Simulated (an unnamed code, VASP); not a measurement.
# WSeS in VASP and in the unnamed code

```xyz
3
Lattice="3.1812 0.0000 0.0000 -1.5906 2.7550 0.0000 0.0000 0.0000 24.5400" Properties=species:S:1:pos:R:3 pbc="T T T"
S     0.0000    0.0000   13.5824
W     0.0000    1.8367   15.1161
Se    0.0000    0.0000   16.8291
```

Alike in both runs: task single point; functional PBEsol; dispersion D3(BJ); k mesh 12 × 12 × 1; occupations gaussian, width 0.04 eV; no spin polarisation.

```csv
,VASP,unnamed code
version,VASP 6.6.1,unnamed code
potentials or method,"VASP PAW PBE potentials, release 64 (S, W_sv, Se), cutoff 400 eV","scalar-relativistic, plane waves, PAW"
valence electrons in the cell,26,36
```

The unnamed code gave:

* gap on the k mesh at the Fermi level (eV): 1.80
* least direct gap on the mesh (eV): 1.93
* rms of the force components (eV/Å): 0.053

**Question.** Estimate VASP's values.

**Answer.** gap on the k mesh at the Fermi level (eV): 1.81; least direct gap on the mesh (eV): 1.93; rms of the force components (eV/Å): 0.058.

VASP's potentials were made for PBE, not for PBEsol. Atom by atom the forces differ by 0.027 eV/Å (rms over components). VASP's potentials hold 26 valence electrons a cell and the unnamed code's 36, so a difference there can come from the potentials and not from the codes. The unnamed code's warnings: xc potential rough in thin density.

Neither program's run includes spin-orbit coupling.

Time and hardware:

|  | VASP | unnamed code |
| --- | --- | --- |
| wall time | not given | 4.8 s |
| run on | 1 core | 2 threads |
| processor | Intel Xeon Platinum 8559C (Emerald Rapids) | Intel Xeon Platinum 8488C (Sapphire Rapids) |
| launch command | `mpirun -np 1 vasp_std > vasp.out` | `dft run input.yaml --threads 2 --pin off --max-ram 5120MiB --backend cpu --events-out ev --progress --plain --runs-dir out` |

Each run was timed once on a host shared with other jobs, which can slow it. A run may also have computed things that aren't shown. The unnamed code was a development build. These times show the scale of the cost.
